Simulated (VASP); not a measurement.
# K (P6_3/mmc) in VASP: single point with PBEsol

Aim: the single point of K with PBEsol.

Everything below comes from runs of VASP 6.6.1. Logs are shortened: lines on timing, memory, paths and dates and some standing lists are left out, and cuts for length are marked.

## 1. The cell of the first run

It takes space group P6_3/mmc (No. 194, hexagonal). Conventional cell: a = 4.675 Å, b = 4.675 Å, c = 7.581 Å, α = 90.00°, β = 90.00°, γ = 120.00°.

This isn't the form of K at room conditions, which is bcc.

## 2. Single point, PBEsol

Input file INCAR:

```
SYSTEM = K
PREC = Accurate
ENCUT = 500
EDIFF = 1E-6
ISMEAR = -1
SIGMA = 0.1
LREAL = .FALSE.
LASPH = .TRUE.
NELM = 120
ALGO = Normal
ISIF = 2
LWAVE = .FALSE.
LCHARG = .FALSE.
GGA = PS
NBANDS = 16
GGA_COMPAT = .FALSE.
```

Input file KPOINTS:

```
Automatic mesh
0
G
  6 6 3
  0 0 0
```

Input file POSCAR:

```
K
1.0
    4.6748049447      0.0000000000      0.0000000000
   -2.3374024723      4.0484998398      0.0000000000
    0.0000000000      0.0000000000      7.5812827746
K
2
Direct
    0.3333333333      0.6666666667      0.2500000000
    0.6666666667      0.3333333333      0.7500000000
```

Potentials or basis: VASP PAW PBE potentials, release 64 (K_sv).

The run is started by

```console
> cat potpaw_PBE.64/K_sv/POTCAR > POTCAR
> mpirun -np 1 vasp_std > vasp.out
```

OUTCAR:

```text
SYSTEM = K
   PREC = Accurate
   ENCUT = 500
   EDIFF = 1E-6
   ISMEAR = -1
   LREAL = .FALSE.
   LASPH = .TRUE.
   NELM = 120
   ISIF = 2
   GGA = PS

 ion  position               nearest neighbor table
   1  0.333  0.667  0.250-
   2  0.667  0.333  0.750-

  LATTYP: Found a hexagonal cell.
 ALAT       =     4.6748049447
 C/A-ratio  =     1.6217324283

  Lattice vectors:

 A1 = (   4.6748049447,   0.0000000000,   0.0000000000)
 A2 = (  -2.3374024723,   4.0484998398,   0.0000000000)
 A3 = (   0.0000000000,   0.0000000000,   7.5812827746)

Analysis of symmetry for initial positions (statically):
=====================================================================
 Subroutine PRICEL returns:
 Original cell was already a primitive cell.

 Routine SETGRP: Setting up the symmetry group for a
 hexagonal supercell.

 Subroutine GETGRP returns: Found 24 space group operations
 (whereof 12 operations were pure point group operations)
 out of a pool of 24 trial point group operations.

The static configuration has the point symmetry D_3d.
 The point group associated with its full space group is D_6h.

Analysis of symmetry for dynamics (positions and initial velocities):
=====================================================================
 Subroutine PRICEL returns:
 Original cell was already a primitive cell.

 Routine SETGRP: Setting up the symmetry group for a
 hexagonal supercell.

 Subroutine GETGRP returns: Found 24 space group operations
 (whereof 12 operations were pure point group operations)
 out of a pool of 24 trial point group operations.

The dynamic configuration has the point symmetry D_3d.
 The point group associated with its full space group is D_6h.

 Subroutine INISYM returns: Found 24 space group operations
 (whereof 12 operations are pure point group operations),
 and found     1 'primitive' translations

----------------------------------------------------------------------------------------

                                     Primitive cell

  volume of cell :     143.4830

  direct lattice vectors                    reciprocal lattice vectors
     4.674804945  0.000000000  0.000000000     0.213912668  0.123502537  0.000000000
    -2.337402472  4.048499840  0.000000000     0.000000000  0.247005073  0.000000000
     0.000000000  0.000000000  7.581282775     0.000000000  0.000000000  0.131903799

  length of vectors
     4.674804945  4.674804945  7.581282775     0.247005073  0.247005073  0.131903799

  position of ions in fractional coordinates (direct lattice)
     0.333333333  0.666666667  0.250000000
     0.666666667  0.333333333  0.750000000

  ion indices of the primitive-cell ions
   primitive index   ion index
                 1           1
                 2           2

----------------------------------------------------------------------------------------

 KPOINTS: Automatic mesh

Automatic generation of k-mesh.
 Grid dimensions read from file:
 generate k-points for:    6    6    3

 Generating k-lattice:

  Cartesian coordinates                     Fractional coordinates (reciprocal lattice)
     0.035652111  0.020583756  0.000000000     0.166666667  0.000000000  0.000000000
     0.000000000  0.041167512  0.000000000     0.000000000  0.166666667  0.000000000
     0.000000000  0.000000000  0.043967933     0.000000000  0.000000000  0.333333333

  Length of vectors
     0.041167512  0.041167512  0.043967933

  Shift w.r.t. Gamma in fractional coordinates (k-lattice)
     0.000000000  0.000000000  0.000000000

 Subroutine IBZKPT returns following result:
 ===========================================

 Found     14 irreducible k-points:

 Following reciprocal coordinates:
            Coordinates               Weight
  0.000000  0.000000  0.000000      1.000000
  0.166667  0.000000  0.000000      6.000000
  0.333333  0.000000  0.000000      6.000000
  0.500000  0.000000  0.000000      3.000000
  0.166667  0.166667  0.000000      6.000000
  0.333333  0.166667  0.000000     12.000000
  0.333333  0.333333  0.000000      2.000000
  0.000000  0.000000  0.333333      2.000000
  0.166667  0.000000  0.333333     12.000000
  0.333333  0.000000  0.333333     12.000000
  0.500000  0.000000  0.333333      6.000000
  0.166667  0.166667  0.333333     12.000000
  0.333333  0.166667  0.333333     24.000000
  0.333333  0.333333  0.333333      4.000000
   k-points           NKPTS =     14   k-points in BZ     NKDIM =     14   number of bands    NBANDS=     16
   number of dos      NEDOS =    301   number of ions     NIONS =      2
   total plane-waves  NPLWV =  72576
   dimension x,y,z NGX =    36 NGY =   36 NGZ =   56
   dimension x,y,z NGXF=    72 NGYF=   72 NGZF=  112
   ions per type =               2
   NGX,Y,Z   is equivalent  to a cutoff of  12.80, 12.80, 12.28 a.u.
   NGXF,Y,Z  is equivalent  to a cutoff of  25.60, 25.60, 24.56 a.u.
 SYSTEM =  K
   PREC   = accura    normal or accurate (medium, high low for compatibility)
   ISTART =      0    job   : 0-new  1-cont  2-samecut
   ICHARG =      2    charge: 1-file 2-atom 10-const
   ISPIN  =      1    spin polarized calculation?
   LNONCOLLINEAR =      F non collinear calculations
   LSORBIT =      F    spin-orbit coupling
   LASPH  =      T    aspherical Exc in radial PAW
   ENCUT  =  500.0 eV  36.75 Ry    6.06 a.u.   8.52  8.52 13.82*2*pi/ulx,y,z
   NELM   =    120;   NELMIN=  2; NELMDL= -5     # of ELM steps
   EDIFF  = 0.1E-05   stopping-criterion for ELM
   LREAL  =      F    real-space projection
   EDIFFG = 0.1E-04   stopping-criterion for IOM
   NSW    =      0    number of steps for IOM
   IBRION =     -1    ionic relax: 0-MD 1-quasi-New 2-CG
   NFREE  =      0    steps in history (QN), initial steepest desc. (CG)
   ISIF   =      2    stress and relaxation
   ISYM   =      2    0-nonsym 1-usesym 2-fastsym
   POTIM  = 0.5000    time-step for ionic-motion
   TEBEG  =    0.0;   TEEND  =   0.0 temperature during run
   PSTRESS=    0.0 pullay stress
   NELECT =      18.0000    total number of electrons
   NUPDOWN=      -1.0000    fix difference up-down
   EMIN   =  10.00;   EMAX   =-10.00  energy-range for DOS
   EFERMI =   0.00;   METHOD = LEGACY
   ISMEAR =    -1;   SIGMA  =   0.10  broadening in eV -4-tet -1-fermi 0-gaus
   EFERMI_NEDOS =   21; number of points for ismear=-14 and -15
   IALGO  =     38    algorithm
   IMIX   =      4    mixing-type and parameters
     AMIX     =   0.40;   BMIX     =  1.00
     AMIX_MAG =   1.60;   BMIX_MAG =  1.00
  volume/ion in A,a.u.               =      71.74       484.14
  Fermi-wavevector in a.u.,A,eV,Ry     =   0.819531  1.548690  9.138103  0.671632
  Thomas-Fermi vector in A             =   1.930353
   LORBIT       =      0    0 simple, 1 ext, 2 COOP (PROOUT), +10 PAW based schemes
   GGA     = PS    functional components
   LHFCALC =     F    Hartree Fock is set to
   AEXX    =    0.0000 exact exchange contribution
   IVDW    =     0    specifies the selected vdW correction
   LEPSILON=     F    determine dielectric tensor
   LRPA    =     F    only Hartree local field effects (RPA)
 non-spin polarized calculation
  energy-cutoff  :      500.00
  volume of cell :      143.48
 maximum number of plane-waves:      3676
 NGX is ok and might be reduce to    36

 number of electron      18.0000000 magnetization

 Free energy of the ion-electron system (eV)
  ---------------------------------------------------
  ext. energy  EPLUGINS =         0.00000000
  ---------------------------------------------------
  free energy    TOTEN  =        -2.28170598 eV

  energy without entropy =       -2.21483681  energy(sigma->0) =       -2.24827139

 E-fermi :  -0.1380     XC(G=0):  -5.7580

 val. band max:       -0.2722559590   @ k =   0.1667   0.1667   0.3333
 cond. band min:      -0.1376399509   @ k =   0.3333   0.1667   0.3333
 fundamental gap:      0.1346160081
 Fermi energy:        -0.1380404366

 k-point     1 :       0.0000    0.0000    0.0000
  band No.  band energies     occupation
      1     -32.0844      2.00000
      2     -32.0799      2.00000
      3     -15.6681      2.00000
      4     -15.6043      2.00000
      5     -15.6043      2.00000
      6     -15.5937      2.00000
[... 8 lines left out ...]
     15       4.3941      0.00000
     16       4.3941      0.00000

 k-point     2 :       0.1667    0.0000    0.0000
  band No.  band energies     occupation
      1     -32.0834      2.00000
      2     -32.0795      2.00000
      3     -15.6617      2.00000
      4     -15.6179      2.00000
      5     -15.6087      2.00000
      6     -15.6077      2.00000
[... 8 lines left out ...]
     15       4.1707      0.00000
     16       4.4958      0.00000

 k-point     3 :       0.3333    0.0000    0.0000
  band No.  band energies     occupation
      1     -32.0814      2.00000
      2     -32.0788      2.00000
      3     -15.6464      2.00000
      4     -15.6457      2.00000
      5     -15.6348      2.00000
      6     -15.6169      2.00000
[... 8 lines left out ...]
     15       4.0603      0.00000
     16       4.5412      0.00000

 k-point     4 :       0.5000    0.0000    0.0000
  band No.  band energies     occupation
      1     -32.0801      2.00000
      2     -32.0787      2.00000
      3     -15.6597      2.00000
      4     -15.6479      2.00000
      5     -15.6352      2.00000
      6     -15.6209      2.00000
[... 8 lines left out ...]
     15       3.8915      0.00000
     16       4.8569      0.00000
[... 134 lines left out ...]
 k-point    12 :       0.1667    0.1667    0.3333
  band No.  band energies     occupation
      1     -32.0812      2.00000
      2     -32.0797      2.00000
      3     -15.6495      2.00000
      4     -15.6378      2.00000
      5     -15.6209      2.00000
      6     -15.6152      2.00000
[... 8 lines left out ...]
     15       3.6933      0.00000
     16       4.3854      0.00000

 k-point    13 :       0.3333    0.1667    0.3333
  band No.  band energies     occupation
      1     -32.0798      2.00000
      2     -32.0790      2.00000
      3     -15.6583      2.00000
      4     -15.6528      2.00000
      5     -15.6278      2.00000
      6     -15.6199      2.00000
[... 8 lines left out ...]
     15       3.5631      0.00000
     16       4.4504      0.00000

 k-point    14 :       0.3333    0.3333    0.3333
  band No.  band energies     occupation
      1     -32.0790      2.00000
      2     -32.0790      2.00000
      3     -15.6499      2.00000
      4     -15.6499      2.00000
      5     -15.6428      2.00000
      6     -15.6315      2.00000
[... 8 lines left out ...]
     15       3.7641      0.00000
     16       4.8518      0.00000

------------------------ aborting loop because EDIFF is reached ----------------------------------------

  FORCE on cell =-STRESS in cart. coord.  units (eV):
  Direction    XX          YY          ZZ          XY          YZ          ZX
  --------------------------------------------------------------------------------------
  -------------------------------------------------------------------------------------
  Total       -0.0124491     -0.0124491     -0.0203605     -0.0000000      0.0000000      0.0000000
  in kB       -0.1390112     -0.1390112     -0.2273524     -0.0000000      0.0000000      0.0000000
  external PRESSURE =      -0.1684583 kB  Pullay stress =       0.0000000 kB

 VOLUME and BASIS-vectors are now :
 -----------------------------------------------------------------------------
  energy-cutoff  :      500.00
  volume of cell :      143.48
      direct lattice vectors                 reciprocal lattice vectors
     4.674804945  0.000000000  0.000000000     0.213912668  0.123502537  0.000000000
    -2.337402472  4.048499840  0.000000000     0.000000000  0.247005073  0.000000000
     0.000000000  0.000000000  7.581282775     0.000000000  0.000000000  0.131903799

 POSITION                                       TOTAL-FORCE (eV/Angst)
 -----------------------------------------------------------------------------------
     -0.00000      2.69900      1.89532         0.000000      0.000000     -0.000000
      2.33740      1.34950      5.68596         0.000000     -0.000000      0.000000
 -----------------------------------------------------------------------------------
    total drift:                               -0.000000      0.000000     -0.000000

  FREE ENERGIE OF THE ION-ELECTRON SYSTEM (eV)
  ---------------------------------------------------
  free  energy   TOTEN  =        -2.2817059775 eV

  energy  without entropy=       -2.2148368063  energy(sigma->0) =       -2.24827139
```

Run time: 32 s. Hardware: 1 thread of Intel Xeon (Emerald Rapids), shared host; peak memory 0.24 GiB.

What came out:

| Quantity | Value |
| --- | --- |
| Free energy | -2.2817 eV |
| Pressure | 0.0 GPa |
| Band gap on the k mesh | zero (bands 9 and 10 overlap by 1.89 eV) |

Caveat: the PAW data sets were made with another functional, which shifts forces and pressure a little.

The gap in the log of VASP goes by the Fermi energy; the results here count the filled bands.